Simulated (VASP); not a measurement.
# SiO2 (P6_522) in VASP: relaxation of shape and atoms at fixed volume with LDA

Aim: the relaxation of shape and atoms at fixed volume of SiO2 with LDA.

All numbers are computed with VASP 6.6.1; they aren't measurements. Logs are shortened: lines on timing, memory, paths and dates and some standing lists are left out, and cuts for length are marked.

## 1. The cell of the first run

It takes space group P6_522 (No. 179, hexagonal). The conventional cell has a = 7.142 Å, b = 7.142 Å, c = 6.822 Å, α = 90.00°, β = 90.00°, γ = 120.00°. Within 2.1 Å of Si (site symmetry 2) lie 4 O at 1.57 Å. Within 2.1 Å of O (site symmetry 2) lie 2 Si at 1.57 Å. Within 2.1 Å of O (site symmetry 2) lie 2 Si at 1.57 Å.

## 2. Relaxation of shape and atoms at fixed volume, LDA (16.74 Å³/atom)

Contents of INCAR:

```
PREC = Accurate
ENCUT = 600
EDIFF = 1E-7
ISMEAR = 0
SIGMA = 0.02
LREAL = Auto
LASPH = True
NELM = 80
ALGO = Normal
ISIF = 4
LWAVE = False
LCHARG = False
IBRION = 2
NSW = 50
EDIFFG = -0.01
```

Contents of KPOINTS:

```
Automatic mesh
0
Gamma
  6 6 4
```

Contents of POSCAR:

```
SiO2
1.0
    7.1415951873      0.0000000000      0.0000000000
   -3.5707975937      6.1848028557      0.0000000000
    0.0000000000      0.0000000000      6.8224328306
Si O
6 12
Direct
    0.5350867516      0.7675433758      0.4166666667
    0.4649132484      0.2324566242      0.9166666667
    0.2324566242      0.4649132484      0.7500000000
    0.7675433758      0.2324566242      0.5833333333
    0.7675433758      0.5350867516      0.2500000000
    0.2324566242      0.7675433758      0.0833333333
    0.6114320348      0.3885679652      0.0833333333
    0.0000000000      0.6868973954      0.1666666667
    0.7771359304      0.3885679652      0.4166666667
    0.6868973954      0.6868973954      0.3333333333
    0.3131026046      0.3131026046      0.8333333333
    0.6114320348      0.2228640696      0.7500000000
    0.2228640696      0.6114320348      0.9166666667
    0.3131026046      0.0000000000      0.0000000000
    0.0000000000      0.3131026046      0.6666666667
    0.3885679652      0.7771359304      0.2500000000
    0.3885679652      0.6114320348      0.5833333333
    0.6868973954      0.0000000000      0.5000000000
```

Potentials or basis: VASP PAW LDA potentials, release 64 (Si, O).

Launch:

```console
cat potpaw_LDA.64/Si/POTCAR potpaw_LDA.64/O/POTCAR > POTCAR
mpirun -np 1 vasp_std > vasp.out
```

OUTCAR:

```text
PREC = Accurate
   ENCUT = 600
   EDIFF = 1E-7
   ISMEAR = 0
   LREAL = Auto
   LASPH = True
   NELM = 80
   ISIF = 4
   IBRION = 2
   NSW = 50
   EDIFFG = -0.01

 ion  position               nearest neighbor table
   1  0.535  0.768  0.417-  18 1.57  10 1.57  17 1.57  16 1.57   4 3.09   5 3.09   3 3.14   6 3.14

   2  0.465  0.232  0.917-  14 1.57  11 1.57   7 1.57  12 1.57   6 3.09   3 3.09   5 3.14   4 3.14

   3  0.232  0.465  0.750-  15 1.57  11 1.57  17 1.57  13 1.57   4 3.09   2 3.09   1 3.14   6 3.14

   4  0.768  0.232  0.583-  18 1.57  15 1.57   9 1.57  12 1.57   1 3.09   3 3.09   5 3.14   2 3.14

   5  0.768  0.535  0.250-   8 1.57  10 1.57   7 1.57   9 1.57   6 3.09   1 3.09   2 3.14   4 3.14

   6  0.232  0.768  0.083-  14 1.57   8 1.57  13 1.57  16 1.57   2 3.09   5 3.09   3 3.14   1 3.14

   7  0.611  0.389  0.083-   2 1.57   5 1.57
   8  0.000  0.687  0.167-   5 1.57   6 1.57
   9  0.777  0.389  0.417-   4 1.57   5 1.57
  10  0.687  0.687  0.333-   5 1.57   1 1.57
  11  0.313  0.313  0.833-   3 1.57   2 1.57
  12  0.611  0.223  0.750-   4 1.57   2 1.57
  13  0.223  0.611  0.917-   6 1.57   3 1.57
  14  0.313  0.000  0.000-   2 1.57   6 1.57
  15  0.000  0.313  0.667-   3 1.57   4 1.57
  16  0.389  0.777  0.250-   6 1.57   1 1.57
  17  0.389  0.611  0.583-   1 1.57   3 1.57
  18  0.687  0.000  0.500-   1 1.57   4 1.57

  LATTYP: Found a hexagonal cell.
 ALAT       =     7.1415951873
 C/A-ratio  =     0.9553093744

  Lattice vectors:

 A1 = (   7.1415951873,   0.0000000000,   0.0000000000)
 A2 = (  -3.5707975937,   6.1848028557,   0.0000000000)
 A3 = (   0.0000000000,   0.0000000000,   6.8224328306)

Analysis of symmetry for initial positions (statically):
=====================================================================
 Subroutine PRICEL returns:
 Original cell was already a primitive cell.

 Routine SETGRP: Setting up the symmetry group for a
 hexagonal supercell.

 Subroutine GETGRP returns: Found 12 space group operations
 (whereof  2 operations were pure point group operations)
 out of a pool of 24 trial point group operations.

The static configuration has the point symmetry C_2 .
 The point group associated with its full space group is D_6 .

Analysis of symmetry for dynamics (positions and initial velocities):
=====================================================================
 Subroutine PRICEL returns:
 Original cell was already a primitive cell.

 Routine SETGRP: Setting up the symmetry group for a
 hexagonal supercell.

 Subroutine GETGRP returns: Found 12 space group operations
 (whereof  2 operations were pure point group operations)
 out of a pool of 24 trial point group operations.

The dynamic configuration has the point symmetry C_2 .
 The point group associated with its full space group is D_6 .

 Subroutine INISYM returns: Found 12 space group operations
 (whereof  2 operations are pure point group operations),
 and found     1 'primitive' translations

----------------------------------------------------------------------------------------

                                     Primitive cell

  volume of cell :     301.3425

  direct lattice vectors                    reciprocal lattice vectors
     7.141595187  0.000000000  0.000000000     0.140024739  0.080843321  0.000000000
    -3.570797594  6.184802856  0.000000000     0.000000000  0.161686641  0.000000000
     0.000000000  0.000000000  6.822432831     0.000000000  0.000000000  0.146575280

  length of vectors
     7.141595187  7.141595187  6.822432831     0.161686641  0.161686641  0.146575280

  position of ions in fractional coordinates (direct lattice)
     0.535086752  0.767543376  0.416666667
     0.464913248  0.232456624  0.916666667
     0.232456624  0.464913248  0.750000000
     0.767543376  0.232456624  0.583333333
     0.767543376  0.535086752  0.250000000
     0.232456624  0.767543376  0.083333333
[... 10 lines left out ...]
     0.388567965  0.611432035  0.583333333
     0.686897395  0.000000000  0.500000000

  ion indices of the primitive-cell ions
   primitive index   ion index
                 1           1
                 2           2
                 3           3
                 4           4
                 5           5
                 6           6
[... 10 lines left out ...]
                17          17
                18          18

----------------------------------------------------------------------------------------

 KPOINTS: Automatic mesh

Automatic generation of k-mesh.
 Grid dimensions read from file:
 generate k-points for:    6    6    4

 Generating k-lattice:

  Cartesian coordinates                     Fractional coordinates (reciprocal lattice)
     0.023337456  0.013473887  0.000000000     0.166666667 -0.000000000  0.000000000
     0.000000000  0.026947774  0.000000000     0.000000000  0.166666667  0.000000000
     0.000000000  0.000000000  0.036643820     0.000000000  0.000000000  0.250000000

  Length of vectors
     0.026947774  0.026947774  0.036643820

  Shift w.r.t. Gamma in fractional coordinates (k-lattice)
     0.000000000  0.000000000  0.000000000

 Subroutine IBZKPT returns following result:
 ===========================================

 Found     21 irreducible k-points:

 Following reciprocal coordinates:
            Coordinates               Weight
  0.000000  0.000000  0.000000      1.000000
  0.166667  0.000000  0.000000      6.000000
  0.333333  0.000000  0.000000      6.000000
  0.500000  0.000000  0.000000      3.000000
  0.166667  0.166667  0.000000      6.000000
  0.333333  0.166667  0.000000     12.000000
[... 13 lines left out ...]
  0.333333  0.166667  0.500000     12.000000
  0.333333  0.333333  0.500000      2.000000
   k-points           NKPTS =     21   k-points in BZ     NKDIM =     21   number of bands    NBANDS=     58
   number of dos      NEDOS =    301   number of ions     NIONS =     18
   total plane-waves  NPLWV = 201600
   dimension x,y,z NGX =    60 NGY =   60 NGZ =   56
   dimension x,y,z NGXF=   120 NGYF=  120 NGZF=  112
   ions per type =               6  12
   NGX,Y,Z   is equivalent  to a cutoff of  13.97, 13.97, 13.65 a.u.
   NGXF,Y,Z  is equivalent  to a cutoff of  27.93, 27.93, 27.29 a.u.
 SYSTEM =  unknown system
   PREC   = accura    normal or accurate (medium, high low for compatibility)
   ISTART =      0    job   : 0-new  1-cont  2-samecut
   ICHARG =      2    charge: 1-file 2-atom 10-const
   ISPIN  =      1    spin polarized calculation?
   LNONCOLLINEAR =      F non collinear calculations
   LSORBIT =      F    spin-orbit coupling
   LASPH  =      T    aspherical Exc in radial PAW
   ENCUT  =  600.0 eV  44.10 Ry    6.64 a.u.  14.26 14.26 13.63*2*pi/ulx,y,z
   NELM   =     80;   NELMIN=  2; NELMDL= -5     # of ELM steps
   EDIFF  = 0.1E-06   stopping-criterion for ELM
   LREAL  =      T    real-space projection
   EDIFFG = -.1E-01   stopping-criterion for IOM
   NSW    =     50    number of steps for IOM
   IBRION =      2    ionic relax: 0-MD 1-quasi-New 2-CG
   NFREE  =      1    steps in history (QN), initial steepest desc. (CG)
   ISIF   =      4    stress and relaxation
   ISYM   =      2    0-nonsym 1-usesym 2-fastsym
   POTIM  = 0.5000    time-step for ionic-motion
   TEBEG  =    0.0;   TEEND  =   0.0 temperature during run
   PSTRESS=    0.0 pullay stress
   NELECT =      96.0000    total number of electrons
   NUPDOWN=      -1.0000    fix difference up-down
   EMIN   =  10.00;   EMAX   =-10.00  energy-range for DOS
   EFERMI =   0.00;   METHOD = LEGACY
   ISMEAR =     0;   SIGMA  =   0.02  broadening in eV -4-tet -1-fermi 0-gaus
   EFERMI_NEDOS =   21; number of points for ismear=-14 and -15
   IALGO  =     38    algorithm
   IMIX   =      4    mixing-type and parameters
     AMIX     =   0.40;   BMIX     =  1.00
     AMIX_MAG =   1.60;   BMIX_MAG =  1.00
  volume/ion in A,a.u.               =      16.74       112.98
  Fermi-wavevector in a.u.,A,eV,Ry     =   1.118094  2.112892 17.009119  1.250135
  Thomas-Fermi vector in A             =   2.254723
   LORBIT       =      0    0 simple, 1 ext, 2 COOP (PROOUT), +10 PAW based schemes
   GGA     = CA    functional components
   LHFCALC =     F    Hartree Fock is set to
   AEXX    =    0.0000 exact exchange contribution
   IVDW    =     0    specifies the selected vdW correction
   LEPSILON=     F    determine dielectric tensor
   LRPA    =     F    only Hartree local field effects (RPA)
 conjugate gradient relaxation of ions
 non-spin polarized calculation
 Gauss-broadening in eV      SIGMA  =   0.02
  energy-cutoff  :      600.00
  volume of cell :      301.34
 maximum number of plane-waves:     10101
 NGX is ok and might be reduce to    60

--------------------------------------- Ionic step        1  -------------------------------------------

 number of electron      96.0000000 magnetization

 Free energy of the ion-electron system (eV)
  ---------------------------------------------------
  ext. energy  EPLUGINS =         0.00000000
  ---------------------------------------------------
  free energy    TOTEN  =      -154.92999265 eV

  energy without entropy =     -154.92999265  energy(sigma->0) =     -154.92999265

------------------------ aborting loop because EDIFF is reached ----------------------------------------

  FORCE on cell =-STRESS in cart. coord.  units (eV):
  Direction    XX          YY          ZZ          XY          YZ          ZX
  --------------------------------------------------------------------------------------
  -------------------------------------------------------------------------------------
  Total       18.5478980     18.5478980     18.1677397     -0.0000000     -0.0000000      0.0000000
  in kB       98.6154414     98.6154414     96.5942161     -0.0000000     -0.0000000      0.0000000
  external PRESSURE =      97.9416996 kB  Pullay stress =       0.0000000 kB
[... 137 lines left out ...]
  FREE ENERGIE OF THE ION-ELECTRON SYSTEM (eV)
  ---------------------------------------------------
  free  energy   TOTEN  =      -154.9488091135 eV

  energy  without entropy=     -154.9488091135  energy(sigma->0) =     -154.94880911

[... ionic steps 4 to 9 ...]

--------------------------------------- Ionic step       10  -------------------------------------------

 number of electron      95.9999992 magnetization

------------------------ aborting loop because EDIFF is reached ----------------------------------------

  FORCE on cell =-STRESS in cart. coord.  units (eV):
  Direction    XX          YY          ZZ          XY          YZ          ZX
  --------------------------------------------------------------------------------------
  -------------------------------------------------------------------------------------
  Total       16.8725648     16.8725648     16.8773241     -0.0000000      0.0000000      0.0000000
  in kB       89.7080319     89.7080319     89.7333362     -0.0000000      0.0000000      0.0000000
  external PRESSURE =      89.7164667 kB  Pullay stress =       0.0000000 kB
[... 89 lines left out ...]
  energy  without entropy=     -154.9545764508  energy(sigma->0) =     -154.95457645

--------------------------------------- Ionic step       12  -------------------------------------------

 number of electron      95.9999991 magnetization

 Free energy of the ion-electron system (eV)
  ---------------------------------------------------
  ext. energy  EPLUGINS =         0.00000000
  ---------------------------------------------------
  free energy    TOTEN  =      -154.95460381 eV

  energy without entropy =     -154.95460381  energy(sigma->0) =     -154.95460381

 E-fermi :  -1.2329     XC(G=0):  -7.8668

 val. band max:       -1.3195470528   @ k =   0.3333   0.3333   0.0000
 cond. band min:       4.3813442602   @ k =   0.0000   0.0000   0.0000
 fundamental gap:      5.7008913131
 Fermi energy:        -1.2329279942

 k-point     1 :       0.0000    0.0000    0.0000
  band No.  band energies     occupation
      1     -20.6498      2.00000
      2     -19.7011      2.00000
      3     -19.6755      2.00000
      4     -19.6755      2.00000
      5     -19.1223      2.00000
      6     -19.1223      2.00000
[... 1315 lines left out ...]
  FREE ENERGIE OF THE ION-ELECTRON SYSTEM (eV)
  ---------------------------------------------------
  free  energy   TOTEN  =      -154.9546038067 eV

  energy  without entropy=     -154.9546038067  energy(sigma->0) =     -154.95460381

 reached required accuracy - stopping structural energy minimisation
```

Run time: 2.4 h. Hardware: 1 thread of Oxide Virtual Turin-like, shared host; peak memory 0.49 GiB.

What came out:

| Property | Result |
| --- | --- |
| Free energy | -154.9546 eV |
| Energy gained by relaxing | 1.4 meV/atom |
| Ionic steps | 12 |
| Pressure after relaxing | 8.9 GPa |
| Largest force after relaxing | 0.008 eV/Å |
| Band gap on the k mesh | 5.70 eV (least direct gap 5.84 eV) |

Forces in eV/Å, atoms in the order of the input:
```
Si   0.007  0.004  0.000
Si  -0.007 -0.004  0.000
Si   0.000 -0.008  0.000
Si   0.007 -0.004  0.000
Si   0.000  0.008  0.000
Si  -0.007  0.004  0.000
O    0.001 -0.001  0.000
O    0.000 -0.001  0.000
O   -0.001 -0.001  0.000
O    0.000 -0.001  0.000
O    0.000  0.001  0.000
O    0.000  0.002  0.000
O    0.001  0.001  0.000
O    0.001  0.000  0.000
O    0.000  0.001  0.000
O    0.000 -0.002  0.000
O   -0.001  0.001  0.000
O   -0.001  0.000  0.000
```

The path:
```
step  energy change (eV)  largest force (eV/Å)  pressure (GPa)  volume (Å³)
   1              0.0000                0.1876            9.79       301.34
   2             -0.0098                0.1192            9.59       301.34
   3             -0.0188                0.1514            9.12       301.34
   4             -0.0121                0.4416            8.99       301.34
   5             -0.0202                0.0400            9.07       301.34
   6             -0.0224                0.0330            9.05       301.34
   7             -0.0243                0.0124            8.95       301.34
   8             -0.0244                0.0157            8.98       301.34
   9             -0.0245                0.0408            8.97       301.34
  10             -0.0245                0.0257            8.97       301.34
  11             -0.0246                0.0139            8.96       301.34
  12             -0.0246                0.0085            8.95       301.34
```

Final structure:
```
CELL_PARAMETERS angstrom
7.17548 0.00000 0.00000
-3.58774 6.21415 0.00000
0.00000 0.00000 6.75814
ATOMIC_POSITIONS crystal
Si 0.53717 0.76858 0.41667
Si 0.46283 0.23142 0.91667
Si 0.23142 0.46283 0.75000
Si 0.76858 0.23142 0.58333
Si 0.76858 0.53717 0.25000
Si 0.23142 0.76858 0.08333
O 0.60957 0.39043 0.08333
O 0.00000 0.69141 0.16667
O 0.78085 0.39043 0.41667
O 0.69141 0.69141 0.33333
O 0.30859 0.30859 0.83333
O 0.60957 0.21915 0.75000
O 0.21915 0.60957 0.91667
O 0.30859 0.00000 0.00000
O 0.00000 0.30859 0.66667
O 0.39043 0.78085 0.25000
O 0.39043 0.60957 0.58333
O 0.69141 0.00000 0.50000
```

Levels at points of the mesh, in eV from the valence-band top:
```tsv
k point	band 46	band 47	band 48	band 49	band 50	band 51
(0.00, 0.00, 0.00)	-0.27	-0.14	-0.14	5.70	8.59	8.59
(0.50, 0.00, 0.00)	-0.22	-0.09	-0.02	6.90	7.11	8.57
(0.00, 0.00, 0.50)	-0.26	-0.23	-0.23	6.85	6.85	9.29
(0.50, 0.00, 0.50)	-0.16	-0.04	-0.04	7.82	7.82	7.96
```

A k mesh can miss the band edges.
